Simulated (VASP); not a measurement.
# AlGa3Sb2 (C2/m) in VASP: single point with PBE

Aim: the single point of AlGa3Sb2 with PBE.

All numbers are computed with VASP 6.6.1; they aren't measurements. Logs are shortened: lines on timing, memory, paths and dates and some standing lists are left out, and cuts for length are marked.

### 1 The cell of the first run

Symmetry: C2/m, No. 12, monoclinic system. Conventional cell: a = 5.499 Å, b = 11.665 Å, c = 5.945 Å, α = 90.00°, β = 93.66°, γ = 90.00°. Al (site symmetry 2/m) has 2 Ga at 2.75 Å and 2 Sb at 2.97 Å within 3.6 Å. Within 3.6 Å of Ga (site symmetry 2) lie 2 Ga at 2.75 Å and 2 Sb at 2.91 to 2.92 Å. Within 3.6 Å of Ga (site symmetry 2/m) lie 2 Al at 2.75 Å and 2 Sb at 2.97 Å. Sb (site symmetry 2/m) has 2 Sb at 2.75 Å and 2 Ga at 2.92 Å and 2 Al at 2.97 Å within 3.6 Å. Within 3.6 Å of Sb (site symmetry 2/m) lie 2 Sb at 2.75 Å and 4 Ga at 2.91 to 2.97 Å.

The cell was generated, and may not be a known phase.

### 2 Single point, PBE

INCAR

```
PREC     = Accurate       # precision mode
ENCUT    = 500            # plane-wave cutoff, eV
EDIFF    = 1E-6           # SCF threshold, eV
ISMEAR   = 0              # smearing method
SIGMA    = 0.2            # smearing width, eV
LREAL    = F              # projectors in reciprocal space
LASPH    = T              # aspherical terms in the spheres
NELM     = 120            # most SCF steps
ALGO     = Normal         # electronic algorithm
ISIF     = 2              # what is computed and relaxed
LWAVE    = F              # write WAVECAR
LCHARG   = F              # write CHGCAR
GGA      = PE             # functional
NBANDS   = 35             # bands
GGA_COMPAT= F
```

KPOINTS

```
regular mesh
0
Gamma
  4 4 3
```

POSCAR

```
AlGa3Sb2
1.0
    2.7428818592     -5.8327026308      0.1906023800
    2.7428818592      5.8327026308      0.1906023800
   -0.7903251250      0.0000000000      5.8920075860
Al Ga Sb
1 3 2
Direct
    0.0000000000      0.0000000000      0.0000000000
    0.7497262417      0.2502737583      0.5000000000
    0.2502737583      0.7497262417      0.5000000000
    0.5000000000      0.5000000000      0.0000000000
    0.0000000000      0.0000000000      0.5000000000
    0.5000000000      0.5000000000      0.5000000000
```

Potentials or basis: VASP PAW PBE potentials, release 64 (Al, Ga_d, Sb).

Launch:

```
$ cat potpaw_PBE.64/Al/POTCAR potpaw_PBE.64/Ga_d/POTCAR potpaw_PBE.64/Sb/POTCAR > POTCAR
$ mpirun -np 1 vasp_std > vasp.out
```

OUTCAR:

```text
PREC = Accurate
   ENCUT = 500
   EDIFF = 1E-6
   ISMEAR = 0
   LREAL = F
   LASPH = T
   NELM = 120
   ISIF = 2
   GGA = PE

 ion  position               nearest neighbor table
   1  0.000  0.000  0.000-   4 2.75   4 2.75   5 2.97   5 2.97
   2  0.750  0.250  0.500-   3 2.75   3 2.75   6 2.91   5 2.92
   3  0.250  0.750  0.500-   2 2.75   2 2.75   6 2.91   5 2.92
   4  0.500  0.500  0.000-   1 2.75   1 2.75   6 2.97   6 2.97
   5  0.000  0.000  0.500-   6 2.75   6 2.75   2 2.92   3 2.92   1 2.97   1 2.97
   6  0.500  0.500  0.500-   5 2.75   5 2.75   2 2.91   3 2.91   4 2.97   4 2.97

  LATTYP: Found a base centered monoclinic cell.
 ALAT       =     5.4989926935
 B/A-ratio  =     2.1213712969
 C/A-ratio  =     1.0810664415
 COS(beta)  =    -0.0639173298

  Lattice vectors:

 A1 = (   2.7428818592,  -5.8327026308,   0.1906023800)
 A2 = (   2.7428818592,   5.8327026308,   0.1906023800)
 A3 = (  -0.7903251250,   0.0000000000,   5.8920075860)

Analysis of symmetry for initial positions (statically):
=====================================================================
 Subroutine PRICEL returns:
 Original cell was already a primitive cell.

 Routine SETGRP: Setting up the symmetry group for a
 base centered monoclinic supercell.

 Subroutine GETGRP returns: Found  4 space group operations
 (whereof  4 operations were pure point group operations)
 out of a pool of  4 trial point group operations.

The static configuration has the point symmetry C_2h.

Analysis of symmetry for dynamics (positions and initial velocities):
=====================================================================
 Subroutine PRICEL returns:
 Original cell was already a primitive cell.

 Routine SETGRP: Setting up the symmetry group for a
 base centered monoclinic supercell.

 Subroutine GETGRP returns: Found  4 space group operations
 (whereof  4 operations were pure point group operations)
 out of a pool of  4 trial point group operations.

The dynamic configuration has the point symmetry C_2h.

 Subroutine INISYM returns: Found  4 space group operations
 (whereof  4 operations are pure point group operations),
 and found     1 'primitive' translations

----------------------------------------------------------------------------------------

                                     Primitive cell

  volume of cell :     190.2828

  direct lattice vectors                    reciprocal lattice vectors
     2.742881859 -5.832702631  0.190602380     0.180606585 -0.085723554  0.024225685
     2.742881859  5.832702631  0.190602380     0.180606585  0.085723554  0.024225685
    -0.790325125  0.000000000  5.892007586    -0.011684997  0.000000000  0.168154070

  length of vectors
     6.448267220  6.448267220  5.944776463     0.201380610  0.201380610  0.168559575

  position of ions in fractional coordinates (direct lattice)
     0.000000000  0.000000000  0.000000000
     0.749726242  0.250273758  0.500000000
     0.250273758  0.749726242  0.500000000
     0.500000000  0.500000000  1.000000000
     0.000000000  0.000000000  0.500000000
     0.500000000  0.500000000  0.500000000

  ion indices of the primitive-cell ions
   primitive index   ion index
                 1           1
                 2           2
                 3           3
                 4           4
                 5           5
                 6           6

----------------------------------------------------------------------------------------

 KPOINTS: regular mesh

Automatic generation of k-mesh.
 Grid dimensions read from file:
 generate k-points for:    4    4    3

 Generating k-lattice:

  Cartesian coordinates                     Fractional coordinates (reciprocal lattice)
     0.045151646 -0.021430889  0.006056421     0.250000000  0.000000000  0.000000000
     0.045151646  0.021430889  0.006056421     0.000000000  0.250000000  0.000000000
    -0.003894999  0.000000000  0.056051357     0.000000000  0.000000000  0.333333333

  Length of vectors
     0.050345153  0.050345153  0.056186525

  Shift w.r.t. Gamma in fractional coordinates (k-lattice)
     0.000000000  0.000000000  0.000000000

 Subroutine IBZKPT returns following result:
 ===========================================

 Found     17 irreducible k-points:

 Following reciprocal coordinates:
            Coordinates               Weight
  0.000000  0.000000  0.000000      1.000000
  0.250000  0.000000  0.000000      4.000000
  0.500000  0.000000  0.000000      2.000000
  0.250000  0.250000  0.000000      2.000000
  0.500000  0.250000  0.000000      4.000000
 -0.250000  0.250000  0.000000      2.000000
[... 9 lines left out ...]
 -0.250000  0.500000  0.333333      4.000000
 -0.250000 -0.250000  0.333333      2.000000
   k-points           NKPTS =     17   k-points in BZ     NKDIM =     17   number of bands    NBANDS=     35
   number of dos      NEDOS =    301   number of ions     NIONS =      6
   total plane-waves  NPLWV = 110592
   dimension x,y,z NGX =    48 NGY =   48 NGZ =   48
   dimension x,y,z NGXF=    96 NGYF=   96 NGZF=   96
   ions per type =               1   3   2
   NGX,Y,Z   is equivalent  to a cutoff of  12.38, 12.38, 13.42 a.u.
   NGXF,Y,Z  is equivalent  to a cutoff of  24.75, 24.75, 26.85 a.u.
 SYSTEM =  unknown system
   PREC   = accura    normal or accurate (medium, high low for compatibility)
   ISTART =      0    job   : 0-new  1-cont  2-samecut
   ICHARG =      2    charge: 1-file 2-atom 10-const
   ISPIN  =      1    spin polarized calculation?
   LNONCOLLINEAR =      F non collinear calculations
   LSORBIT =      F    spin-orbit coupling
   LASPH  =      T    aspherical Exc in radial PAW
   ENCUT  =  500.0 eV  36.75 Ry    6.06 a.u.  11.76 11.76 10.84*2*pi/ulx,y,z
   NELM   =    120;   NELMIN=  2; NELMDL= -5     # of ELM steps
   EDIFF  = 0.1E-05   stopping-criterion for ELM
   LREAL  =      F    real-space projection
   EDIFFG = 0.1E-04   stopping-criterion for IOM
   NSW    =      0    number of steps for IOM
   IBRION =     -1    ionic relax: 0-MD 1-quasi-New 2-CG
   NFREE  =      0    steps in history (QN), initial steepest desc. (CG)
   ISIF   =      2    stress and relaxation
   ISYM   =      2    0-nonsym 1-usesym 2-fastsym
   POTIM  = 0.5000    time-step for ionic-motion
   TEBEG  =    0.0;   TEEND  =   0.0 temperature during run
   PSTRESS=    0.0 pullay stress
   NELECT =      52.0000    total number of electrons
   NUPDOWN=      -1.0000    fix difference up-down
   EMIN   =  10.00;   EMAX   =-10.00  energy-range for DOS
   EFERMI =   0.00;   METHOD = LEGACY
   ISMEAR =     0;   SIGMA  =   0.20  broadening in eV -4-tet -1-fermi 0-gaus
   EFERMI_NEDOS =   21; number of points for ismear=-14 and -15
   IALGO  =     38    algorithm
   IMIX   =      4    mixing-type and parameters
     AMIX     =   0.40;   BMIX     =  1.00
     AMIX_MAG =   1.60;   BMIX_MAG =  1.00
  volume/ion in A,a.u.               =      31.71       214.02
  Fermi-wavevector in a.u.,A,eV,Ry     =   1.062371  2.007590 15.355965  1.128632
  Thomas-Fermi vector in A             =   2.197819
   LORBIT       =      0    0 simple, 1 ext, 2 COOP (PROOUT), +10 PAW based schemes
   GGA     = PE    functional components
   LHFCALC =     F    Hartree Fock is set to
   AEXX    =    0.0000 exact exchange contribution
   IVDW    =     0    specifies the selected vdW correction
   LEPSILON=     F    determine dielectric tensor
   LRPA    =     F    only Hartree local field effects (RPA)
 non-spin polarized calculation
 Gauss-broadening in eV      SIGMA  =   0.20
  energy-cutoff  :      500.00
  volume of cell :      190.28
 maximum number of plane-waves:      4845
 NGX is ok and might be reduce to    48

 number of electron      51.9999975 magnetization

 Free energy of the ion-electron system (eV)
  ---------------------------------------------------
  ext. energy  EPLUGINS =         0.00000000
  ---------------------------------------------------
  free energy    TOTEN  =       -18.19575670 eV

  energy without entropy =      -18.13292798  energy(sigma->0) =      -18.16434234

 E-fermi :   3.5360     XC(G=0):  -8.4250

 val. band max:        3.4354276164   @ k =   0.2500   0.0000   0.3333
 cond. band min:       3.5833818111   @ k =   0.5000   0.0000   0.3333
 fundamental gap:      0.1479541948
 Fermi energy:         3.5360049434

 k-point     1 :       0.0000    0.0000    0.0000
  band No.  band energies     occupation
      1     -11.7313      2.00000
      2     -11.6156      2.00000
      3     -11.6007      2.00000
      4     -11.5814      2.00000
      5     -11.5624      2.00000
      6     -11.5621      2.00000
[... 27 lines left out ...]
     34       7.3607      0.00000
     35       7.6158      0.00000

 k-point     2 :       0.2500    0.0000    0.0000
  band No.  band energies     occupation
      1     -11.6747      2.00000
      2     -11.5925      2.00000
      3     -11.5923      2.00000
      4     -11.5664      2.00000
      5     -11.5593      2.00000
      6     -11.5572      2.00000
[... 27 lines left out ...]
     34       7.9876      0.00000
     35       8.0897      0.00000

 k-point     3 :       0.5000    0.0000    0.0000
  band No.  band energies     occupation
      1     -11.5804      2.00000
      2     -11.5800      2.00000
      3     -11.5518      2.00000
      4     -11.5516      2.00000
      5     -11.5360      2.00000
      6     -11.5360      2.00000
[... 27 lines left out ...]
     34       8.3350      0.00000
     35       8.6227      0.00000
[... 457 lines left out ...]
 k-point    16 :      -0.2500    0.5000    0.3333
  band No.  band energies     occupation
      1     -11.6742      2.00000
      2     -11.5926      2.00000
      3     -11.5830      2.00000
      4     -11.5683      2.00000
      5     -11.5601      2.00000
      6     -11.5556      2.00000
[... 27 lines left out ...]
     34       7.0520      0.00000
     35       8.5374      0.00000

 k-point    17 :      -0.2500   -0.2500    0.3333
  band No.  band energies     occupation
      1     -11.5825      2.00000
      2     -11.5776      2.00000
      3     -11.5522      2.00000
      4     -11.5513      2.00000
      5     -11.5360      2.00000
      6     -11.5360      2.00000
[... 27 lines left out ...]
     34       7.2801      0.00000
     35       7.5654      0.00000

------------------------ aborting loop because EDIFF is reached ----------------------------------------

  FORCE on cell =-STRESS in cart. coord.  units (eV):
  Direction    XX          YY          ZZ          XY          YZ          ZX
  --------------------------------------------------------------------------------------
  -------------------------------------------------------------------------------------
  Total        0.3469103      0.3981668      0.3760713      0.0000000      0.0000000      0.3655078
  in kB        2.9209774      3.3525560      3.1665129      0.0000000      0.0000000      3.0775679
  external PRESSURE =       3.1466821 kB  Pullay stress =       0.0000000 kB

 VOLUME and BASIS-vectors are now :
 -----------------------------------------------------------------------------
  energy-cutoff  :      500.00
  volume of cell :      190.28
      direct lattice vectors                 reciprocal lattice vectors
     2.742881859 -5.832702631  0.190602380     0.180606585 -0.085723554  0.024225685
     2.742881859  5.832702631  0.190602380     0.180606585  0.085723554  0.024225685
    -0.790325125  0.000000000  5.892007586    -0.011684997  0.000000000  0.168154070

 POSITION                                       TOTAL-FORCE (eV/Angst)
 -----------------------------------------------------------------------------------
      0.00000      0.00000      0.00000        -0.000000     -0.000000      0.000000
      2.34772     -2.91316      3.13661        -0.000000      0.016213      0.000000
      2.34772      2.91316      3.13661         0.000000     -0.016213     -0.000000
      2.74288      0.00000      0.19060        -0.000000      0.000000      0.000000
     -0.39516      0.00000      2.94600        -0.000000     -0.000000      0.000000
      2.34772      0.00000      3.13661        -0.000000     -0.000000      0.000000
 -----------------------------------------------------------------------------------
    total drift:                                0.000000     -0.000000      0.000000

  FREE ENERGIE OF THE ION-ELECTRON SYSTEM (eV)
  ---------------------------------------------------
  free  energy   TOTEN  =       -18.1957567047 eV

  energy  without entropy=      -18.1329279825  energy(sigma->0) =      -18.16434234
```

It took 100 s on 1 thread of Intel Xeon (Emerald Rapids), shared host; peak memory 0.37 GiB.

Results:

```yaml
Free_energy: -18.1958 eV
Pressure: 0.3 GPa
Largest_force: 0.016 eV/Å
Band_gap_on_the_k_mesh: zero (bands 26 and 27 overlap by 1.73 eV)
```

Forces on the atoms (eV/Å):
```
Al   0.000  0.000  0.000
Ga   0.000  0.016  0.000
Ga   0.000 -0.016  0.000
Ga   0.000  0.000  0.000
Sb   0.000  0.000  0.000
Sb   0.000  0.000  0.000
```

Caveat: spin-orbit coupling is left out, which moves the levels of the heavy elements.

The gap in the log of VASP goes by the Fermi energy; the results here count the filled bands.